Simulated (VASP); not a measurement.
# Os (P6_3/mmc) in VASP: notebook

Runs on Os. Level: PBEsol. Tasks: single point.

Program: VASP 6.6.1. These are calculated values, not measurements. Logs are shortened: lines on timing, memory, paths and dates and some standing lists are left out, and cuts for length are marked.

## 1. The cell of the first run

Symmetry: P6_3/mmc, No. 194, hexagonal system. Conventional cell: a = 2.616 Å, b = 2.616 Å, c = 4.125 Å, α = 90.00°, β = 90.00°, γ = 120.00°. Within 3.4 Å of Os (site symmetry -6m2) lie 12 Os at 2.56 to 2.62 Å.

## 2. Single point, PBEsol (12.23 Å³/atom)

INCAR reads:

```
SYSTEM = Os
ALGO = Normal
EDIFF = 1E-6
ENCUT = 520
GGA = PS
ISIF = 2
ISMEAR = -1
LASPH = .TRUE.
LCHARG = .TRUE.
LELF = .TRUE.
LREAL = .FALSE.
LVHAR = .TRUE.
LWAVE = .FALSE.
NBANDS = 15
NELM = 60
PREC = Accurate
SIGMA = 0.1
```

KPOINTS reads:

```
k-points
0
G
  22 22 12
  0 0 0
```

POSCAR reads:

```
Os
1.0
    2.6163311851      0.0000000000      0.0000000000
   -1.3081655926      2.2658092710      0.0000000000
    0.0000000000      0.0000000000      4.1250652777
Os
2
Direct
    0.3333333333      0.6666666667      0.2500000000
    0.6666666667      0.3333333333      0.7500000000
```

Potentials or basis: VASP PAW PBE potentials, release 64 (Os).

The run is started by

```sh
$ cat potpaw_PBE.64/Os/POTCAR > POTCAR
$ mpirun -np 1 vasp_std > vasp.out
```

OUTCAR:

```text
SYSTEM = Os
   EDIFF = 1E-6
   ENCUT = 520
   GGA = PS
   ISIF = 2
   ISMEAR = -1
   LASPH = .TRUE.
   LREAL = .FALSE.
   NELM = 60
   PREC = Accurate

 ion  position               nearest neighbor table
   1  0.333  0.667  0.250-   2 2.56   2 2.56   2 2.56   2 2.56   2 2.56   2 2.56
   2  0.667  0.333  0.750-   1 2.56   1 2.56   1 2.56   1 2.56   1 2.56   1 2.56

  LATTYP: Found a hexagonal cell.
 ALAT       =     2.6163311851
 C/A-ratio  =     1.5766602108

  Lattice vectors:

 A1 = (   2.6163311851,   0.0000000000,   0.0000000000)
 A2 = (  -1.3081655926,   2.2658092710,   0.0000000000)
 A3 = (   0.0000000000,   0.0000000000,   4.1250652777)

Analysis of symmetry for initial positions (statically):
=====================================================================
 Subroutine PRICEL returns:
 Original cell was already a primitive cell.

 Routine SETGRP: Setting up the symmetry group for a
 hexagonal supercell.

 Subroutine GETGRP returns: Found 24 space group operations
 (whereof 12 operations were pure point group operations)
 out of a pool of 24 trial point group operations.

The static configuration has the point symmetry D_3d.
 The point group associated with its full space group is D_6h.

Analysis of symmetry for dynamics (positions and initial velocities):
=====================================================================
 Subroutine PRICEL returns:
 Original cell was already a primitive cell.

 Routine SETGRP: Setting up the symmetry group for a
 hexagonal supercell.

 Subroutine GETGRP returns: Found 24 space group operations
 (whereof 12 operations were pure point group operations)
 out of a pool of 24 trial point group operations.

The dynamic configuration has the point symmetry D_3d.
 The point group associated with its full space group is D_6h.

 Subroutine INISYM returns: Found 24 space group operations
 (whereof 12 operations are pure point group operations),
 and found     1 'primitive' translations

----------------------------------------------------------------------------------------

                                     Primitive cell

  volume of cell :      24.4538

  direct lattice vectors                    reciprocal lattice vectors
     2.616331185  0.000000000  0.000000000     0.382214609  0.220671707  0.000000000
    -1.308165593  2.265809271  0.000000000     0.000000000  0.441343414  0.000000000
     0.000000000  0.000000000  4.125065278     0.000000000  0.000000000  0.242420406

  length of vectors
     2.616331185  2.616331185  4.125065278     0.441343414  0.441343414  0.242420406

  position of ions in fractional coordinates (direct lattice)
     0.333333333  0.666666667  0.250000000
     0.666666667  0.333333333  0.750000000

  ion indices of the primitive-cell ions
   primitive index   ion index
                 1           1
                 2           2

----------------------------------------------------------------------------------------

 KPOINTS: k-points

Automatic generation of k-mesh.
 Grid dimensions read from file:
 generate k-points for:   22   22   12

 Generating k-lattice:

  Cartesian coordinates                     Fractional coordinates (reciprocal lattice)
     0.017373391  0.010030532  0.000000000     0.045454545  0.000000000  0.000000000
     0.000000000  0.020061064  0.000000000     0.000000000  0.045454545  0.000000000
     0.000000000  0.000000000  0.020201701     0.000000000  0.000000000  0.083333333

  Length of vectors
     0.020061064  0.020061064  0.020201701

  Shift w.r.t. Gamma in fractional coordinates (k-lattice)
     0.000000000  0.000000000  0.000000000

 Subroutine IBZKPT returns following result:
 ===========================================

 Found    364 irreducible k-points:

 Following reciprocal coordinates:
            Coordinates               Weight
  0.000000  0.000000  0.000000      1.000000
  0.045455  0.000000  0.000000      6.000000
  0.090909  0.000000  0.000000      6.000000
  0.136364  0.000000  0.000000      6.000000
  0.181818  0.000000  0.000000      6.000000
  0.227273  0.000000  0.000000      6.000000
[... 16 lines left out ...]
  0.090909  0.090909  0.000000      6.000000
  0.136364  0.090909  0.000000     12.000000
 [... further k-points ...]
   k-points           NKPTS =    364   k-points in BZ     NKDIM =    364   number of bands    NBANDS=     15
   number of dos      NEDOS =    301   number of ions     NIONS =      2
   total plane-waves  NPLWV =  12800
   dimension x,y,z NGX =    20 NGY =   20 NGZ =   32
   dimension x,y,z NGXF=    40 NGYF=   40 NGZF=   64
   ions per type =               2
   NGX,Y,Z   is equivalent  to a cutoff of  12.71, 12.71, 12.90 a.u.
   NGXF,Y,Z  is equivalent  to a cutoff of  25.42, 25.42, 25.79 a.u.
 SYSTEM =  Os
   PREC   = accura    normal or accurate (medium, high low for compatibility)
   ISTART =      0    job   : 0-new  1-cont  2-samecut
   ICHARG =      2    charge: 1-file 2-atom 10-const
   ISPIN  =      1    spin polarized calculation?
   LNONCOLLINEAR =      F non collinear calculations
   LSORBIT =      F    spin-orbit coupling
   LASPH  =      T    aspherical Exc in radial PAW
   ENCUT  =  520.0 eV  38.22 Ry    6.18 a.u.   4.86  4.86  7.67*2*pi/ulx,y,z
   NELM   =     60;   NELMIN=  2; NELMDL= -5     # of ELM steps
   EDIFF  = 0.1E-05   stopping-criterion for ELM
   LREAL  =      F    real-space projection
   EDIFFG = 0.1E-04   stopping-criterion for IOM
   NSW    =      0    number of steps for IOM
   IBRION =     -1    ionic relax: 0-MD 1-quasi-New 2-CG
   NFREE  =      0    steps in history (QN), initial steepest desc. (CG)
   ISIF   =      2    stress and relaxation
   ISYM   =      2    0-nonsym 1-usesym 2-fastsym
   POTIM  = 0.5000    time-step for ionic-motion
   TEBEG  =    0.0;   TEEND  =   0.0 temperature during run
   PSTRESS=    0.0 pullay stress
   NELECT =      16.0000    total number of electrons
   NUPDOWN=      -1.0000    fix difference up-down
   EMIN   =  10.00;   EMAX   =-10.00  energy-range for DOS
   EFERMI =   0.00;   METHOD = LEGACY
   ISMEAR =    -1;   SIGMA  =   0.10  broadening in eV -4-tet -1-fermi 0-gaus
   EFERMI_NEDOS =   21; number of points for ismear=-14 and -15
   IALGO  =     38    algorithm
   IMIX   =      4    mixing-type and parameters
     AMIX     =   0.40;   BMIX     =  1.00
     AMIX_MAG =   1.60;   BMIX_MAG =  1.00
  volume/ion in A,a.u.               =      12.23        82.51
  Fermi-wavevector in a.u.,A,eV,Ry     =   1.421235  2.685745 27.482525  2.019909
  Thomas-Fermi vector in A             =   2.542066
   LORBIT       =      0    0 simple, 1 ext, 2 COOP (PROOUT), +10 PAW based schemes
   GGA     = PS    functional components
   LHFCALC =     F    Hartree Fock is set to
   AEXX    =    0.0000 exact exchange contribution
   IVDW    =     0    specifies the selected vdW correction
   LEPSILON=     F    determine dielectric tensor
   LRPA    =     F    only Hartree local field effects (RPA)
 non-spin polarized calculation
  energy-cutoff  :      520.00
  volume of cell :       24.45
 maximum number of plane-waves:       687
 NGX is ok and might be reduce to    20

 number of electron      15.9999999 magnetization

 Free energy of the ion-electron system (eV)
  ---------------------------------------------------
  ext. energy  EPLUGINS =         0.00000000
  ---------------------------------------------------
  free energy    TOTEN  =       -23.78005151 eV

  energy without entropy =      -23.74891567  energy(sigma->0) =      -23.76448359

 E-fermi :  11.5080     XC(G=0): -14.9311

 val. band max:       11.4967738414   @ k =   0.3636   0.0909   0.3333
 cond. band min:      11.5085305761   @ k =   0.1364   0.0000   0.3333
 fundamental gap:      0.0117567347
 Fermi energy:        11.5080148185

 k-point     1 :       0.0000    0.0000    0.0000
  band No.  band energies     occupation
      1      -0.7635      2.00000
      2       2.2702      2.00000
      3       7.7212      2.00000
      4       7.7212      2.00000
      5       8.0854      2.00000
      6       8.7865      2.00000
      7       8.7865      2.00000
      8       9.5661      2.00000
      9       9.5661      2.00000
     10      11.6087      0.53511
     11      13.5477      0.00000
     12      13.5477      0.00000
     13      22.2457      0.00000
     14      25.3947      0.00000
     15      28.3843      0.00000

 k-point     2 :       0.0455    0.0000    0.0000
  band No.  band energies     occupation
      1      -0.6646      2.00000
      2       2.3592      2.00000
      3       7.4638      2.00000
      4       7.8105      2.00000
      5       8.3123      2.00000
      6       8.7210      2.00000
      7       8.8708      2.00000
      8       9.4438      2.00000
      9       9.4883      2.00000
     10      11.0682      1.97570
     11      13.6068      0.00000
     12      14.2275      0.00000
     13      22.2573      0.00000
     14      25.6145      0.00000
     15      28.5179      0.00000

 k-point     3 :       0.0909    0.0000    0.0000
  band No.  band energies     occupation
      1      -0.3744      2.00000
      2       2.6138      2.00000
      3       7.0504      2.00000
      4       8.0764      2.00000
      5       8.5048      2.00000
      6       8.6982      2.00000
      7       8.9908      2.00000
      8       9.1212      2.00000
      9       9.2755      2.00000
     10      10.3343      1.99998
     11      13.7647      0.00000
     12      15.4713      0.00000
     13      22.2675      0.00000
     14      26.2456      0.00000
     15      28.8899      0.00000
[... 343 lines left out ...]
 k-point    23 :       0.0909    0.0909    0.0000
  band No.  band energies     occupation
      1       0.3557      2.00000
      2       3.2132      2.00000
      3       6.3689      2.00000
      4       7.8711      2.00000
      5       8.1750      2.00000
      6       8.5436      2.00000
      7       8.8255      2.00000
      8       9.1465      2.00000
      9       9.8920      2.00000
     10       9.9137      2.00000
     11      14.0195      0.00000
     12      17.5296      0.00000
     13      22.1767      0.00000
     14      27.6930      0.00000
     15      29.7424      0.00000

 k-point    24 :       0.1364    0.0909    0.0000
  band No.  band energies     occupation
      1       0.9406      2.00000
      2       3.6257      2.00000
      3       5.9957      2.00000
      4       7.0394      2.00000
      5       7.9677      2.00000
      6       8.1840      2.00000
      7       9.4638      2.00000
      8       9.5073      2.00000
      9       9.7254      2.00000
     10      10.5473      1.99987
     11      14.1755      0.00000
     12      18.8244      0.00000
     13      22.0297      0.00000
     14      28.4764      0.00000
     15      29.6800      0.00000

 [... further k-points ...]

------------------------ aborting loop because EDIFF is reached ----------------------------------------

  FORCE on cell =-STRESS in cart. coord.  units (eV):
  Direction    XX          YY          ZZ          XY          YZ          ZX
  --------------------------------------------------------------------------------------
  -------------------------------------------------------------------------------------
  Total       11.5970104     11.5970104     12.5835835     -0.0000000      0.0000000      0.0000000
  in kB      759.8182775    759.8182775    824.4570316     -0.0000000      0.0000000      0.0000000
  external PRESSURE =     781.3645289 kB  Pullay stress =       0.0000000 kB

 VOLUME and BASIS-vectors are now :
 -----------------------------------------------------------------------------
  energy-cutoff  :      520.00
  volume of cell :       24.45
      direct lattice vectors                 reciprocal lattice vectors
     2.616331185  0.000000000  0.000000000     0.382214609  0.220671707  0.000000000
    -1.308165593  2.265809271  0.000000000     0.000000000  0.441343414  0.000000000
     0.000000000  0.000000000  4.125065278     0.000000000  0.000000000  0.242420406

 POSITION                                       TOTAL-FORCE (eV/Angst)
 -----------------------------------------------------------------------------------
     -0.00000      1.51054      1.03127        -0.000000      0.000000      0.000000
      1.30817      0.75527      3.09380         0.000000     -0.000000      0.000000
 -----------------------------------------------------------------------------------
    total drift:                                0.000000     -0.000000     -0.000000

  FREE ENERGIE OF THE ION-ELECTRON SYSTEM (eV)
  ---------------------------------------------------
  free  energy   TOTEN  =       -23.7800515137 eV

  energy  without entropy=      -23.7489156665  energy(sigma->0) =      -23.76448359
```

Run time: 79 s. Hardware: 1 thread of AMD EPYC 7R43 (Zen 3), shared host; peak memory 0.19 GiB.

What came out:

- Free energy: -23.7801 eV
- Pressure: 78.1 GPa
- Band gap on the k mesh: zero (bands 8 and 9 overlap by 4.86 eV)

Levels at points of the mesh, in eV from the Fermi level:
```
           k point  band 4  band 5  band 6  band 7  band 8  band 9  band 10  band 11  band 12  band 13
(0.00, 0.00, 0.00)   -3.79   -3.42   -2.72   -2.72   -1.94   -1.94     0.10     2.04     2.04    10.74
(0.50, 0.00, 0.00)   -4.39   -3.29   -3.04   -2.23    2.55    3.27     3.44     5.41     6.82    10.58
(0.00, 0.00, 0.50)   -4.26   -4.02   -4.02   -4.02   -4.02    1.13     1.13     1.13     1.13    13.66
(0.50, 0.00, 0.50)   -6.51   -1.52   -1.52   -0.15   -0.15    2.97     2.97     3.99     3.99    10.74
```

Caveat: the stress differs along the axes, from 76 to 82 GPa; the PAW data sets were made with another functional, which shifts forces and pressure a little; spin-orbit coupling is left out, which moves the levels of the heavy elements.

## 3. Single point, PBEsol (12.78 Å³/atom)

This run uses another cell than the first one, of 12.78 Å³/atom.

INCAR reads:

```
SYSTEM = Os
PREC = Accurate ; ENCUT = 520
EDIFF = 1E-6 ; ISMEAR = -1
SIGMA = 0.1 ; LREAL = .FALSE.
LASPH = .TRUE. ; NELM = 80
ALGO = Normal ; ISIF = 2
LWAVE = .FALSE. ; LCHARG = .FALSE.
GGA = PS ; NBANDS = 15
```

KPOINTS reads:

```
Automatic mesh
0
G
  22 22 12
  0 0 0
```

POSCAR reads:

```
Os
1.0
    2.6553866623      0.0000000000      0.0000000000
   -1.3276933311      2.2996323064      0.0000000000
    0.0000000000      0.0000000000      4.1866424945
Os
2
Direct
    0.3333333333      0.6666666667      0.2500000000
    0.6666666667      0.3333333333      0.7500000000
```

Potentials or basis: VASP PAW PBE potentials, release 64 (Os).

The run is started by

```sh
$ cat potpaw_PBE.64/Os/POTCAR > POTCAR
$ mpirun -np 1 vasp_std > vasp.out
```

Run time: 84 s. Hardware: 1 thread of AMD EPYC 7R43 (Zen 3), shared host; peak memory 0.19 GiB.

The run converged. Its results:

| Quantity | Value |
| --- | --- |
| Free energy | -24.2070 eV |
| Pressure | 46.0 GPa |
| Band gap on the k mesh | zero (bands 8 and 9 overlap by 4.53 eV) |

Stress tensor (GPa, compression positive):
```
44.64  0.00  0.00
 0.00 44.64  0.00
 0.00  0.00 48.80
```

Levels at points of the mesh, in eV from the Fermi level:
```csv
k point,band 5,band 6,band 7,band 8,band 9,band 10,band 11,band 12
"(0.00, 0.00, 0.00)",-3.20,-2.55,-2.55,-1.82,-1.82,0.05,1.92,1.92
"(0.50, 0.00, 0.00)",-3.19,-2.89,-2.12,2.36,3.03,3.19,5.05,6.42
"(0.00, 0.00, 0.50)",-3.76,-3.76,-3.76,-3.76,1.05,1.05,1.05,1.05
"(0.50, 0.00, 0.50)",-1.42,-1.42,-0.18,-0.18,2.76,2.76,3.74,3.74
```

Caveat: the cell stands under pressure; the PAW data sets were made with another functional, which shifts forces and pressure a little; spin-orbit coupling is left out, which moves the levels of the heavy elements.

(Continued in part 2 of 2.)
